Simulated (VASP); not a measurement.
Set up this calculation in VASP 6.6.1, as the native input.

| Quantity | Value |
| --- | --- |
| Task | single point |
| Functional | PBE |
| Potentials or basis | VASP PAW PBE potentials, release 64 (Zr_sv, Hf_pv, S) |
| Cutoff | 520 eV |
| k mesh | 6 × 6 × 1 |
| Occupations | gaussian, width 0.1 eV |
| Spin | no spin polarisation |
| Dipole correction | no |
| Further INCAR settings | ALGO = Normal; EDIFF = 1e-07; NBANDS = 44 |

The structure of Hf2ZrS6 lies in POSCAR:

```
Hf2ZrS6
1.0
    3.5770468100      0.0000000000      0.0000000000
   -1.7885234100      3.0978134100      0.0000000000
    0.0000000000      0.0000000000     17.8541448300
Zr Hf S
1 2 6
Direct
    0.0000000000      0.0000000000      0.5000000000
    0.0000000000      0.0000000000      0.8333333300
    0.0000000000      0.0000000000      0.1666666700
    0.6666666700      0.3333333300      0.0879840300
    0.6666666700      0.3333333300      0.4213173600
    0.6666666700      0.3333333300      0.7546506900
    0.3333333300      0.6666666700      0.9120159700
    0.3333333300      0.6666666700      0.2453493100
    0.3333333300      0.6666666700      0.5786826400
```

One way to write it, as run:

INCAR

```
PREC = Accurate
ENCUT = 520
EDIFF = 1E-7
ISMEAR = 0
SIGMA = 0.1
LREAL = F
LASPH = T
NELM = 60
ALGO = Normal
ISIF = 2
LWAVE = F
LCHARG = F
GGA = PE
NBANDS = 44
```

KPOINTS

```
Automatic mesh
0
Gamma
  6 6 1
```

Potentials or basis: VASP PAW PBE potentials, release 64 (Zr_sv, Hf_pv, S).

Launch:

```bash
$ cat potpaw_PBE.64/Zr_sv/POTCAR potpaw_PBE.64/Hf_pv/POTCAR potpaw_PBE.64/S/POTCAR > POTCAR
$ mpirun -np 1 vasp_std > vasp.out
```

Results of the run:

```yaml
Pressure: 7.9 GPa
Largest_force: 1.114 eV/Å
Band_gap_on_the_k_mesh: 1.09 eV (least direct gap 1.66 eV)
```

Caveat: the cell stands under pressure; spin-orbit coupling is left out, which moves the levels of the heavy elements; this functional lacks dispersion, which binds layers or chains, so the pressure and a relaxed spacing across them are unreliable; forces of over 1 eV/Å act on the atoms, so gaps and moduli don't describe the material at rest.

Run time: 110 s on 1 thread of Intel(R) Xeon(R) Platinum 8259CL CPU @ 2.50GHz (Skylake/Cascade Lake), on a shared host, peak memory 0.34 GiB.
